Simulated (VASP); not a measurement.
FeNi:

```
CELL_PARAMETERS angstrom
2.53300 0.00000 0.00000
0.00000 2.53300 0.00000
0.00000 0.00000 3.58200
ATOMIC_POSITIONS crystal
Fe 0.00000 0.00000 0.00000
Ni 0.50000 0.50000 0.50000
```

```yaml
Program: VASP 6.6.1
Task: relaxation of cell and atoms
Functional: BLYP
Dispersion: D3(BJ)
Potentials_or_basis: VASP PAW PBE potentials, release 64 (Fe, Ni)
Cutoff: 600 eV
k_mesh: 13 × 13 × 9, shifted
Occupations: methfessel-paxton, width 0.1 eV
Spin: collinear spin, ferrimagnetic start
Starting_moments: "[2.4, -1.0] μB"
```

At the start: pressure -7.4 GPa; volume 11.49 Å³/atom.

Problem. How do energy, volume and symmetry change on relaxing?

Solution. Over 5 steps the energy falls by 13.2 meV/atom and the volume is 10.96 Å³/atom (-4.6 %); space group P4/mmm (No. 123, to 0.1 Å) before and after; moment 3.08 μB per cell.

The path:
```
step  energy change (eV)  largest force (eV/Å)  pressure (GPa)  volume (Å³)
   1              0.0000                0.0000           -7.36        22.98
   2             -0.0105                0.0000            6.79        21.27
   3             -0.0241                0.0000            0.08        21.97
   4             -0.0255                0.0000            0.09        21.96
   5             -0.0264                0.0000            0.09        21.92
```

Final structure:
```
Fe Ni
1.0
     2.47495    0.00000    0.00000
     0.00000    2.47495    0.00000
     0.00000    0.00000    3.57877
Fe Ni
1 1
Direct
  0.00000 0.00000 0.00000
  0.50000 0.50000 0.50000
```

Caveat: the PAW data sets were made with another functional, which shifts forces and pressure a little.

Timing: the BLYP+D3(BJ) cell relaxation behind this (2 atoms in its input) needed 4.3 min (wall time) on one MPI rank of Intel Xeon Platinum 8488C (Sapphire Rapids). Launch command: `mpirun -np 1 vasp_std > vasp.out`. The host was shared with other jobs, which can slow a run.
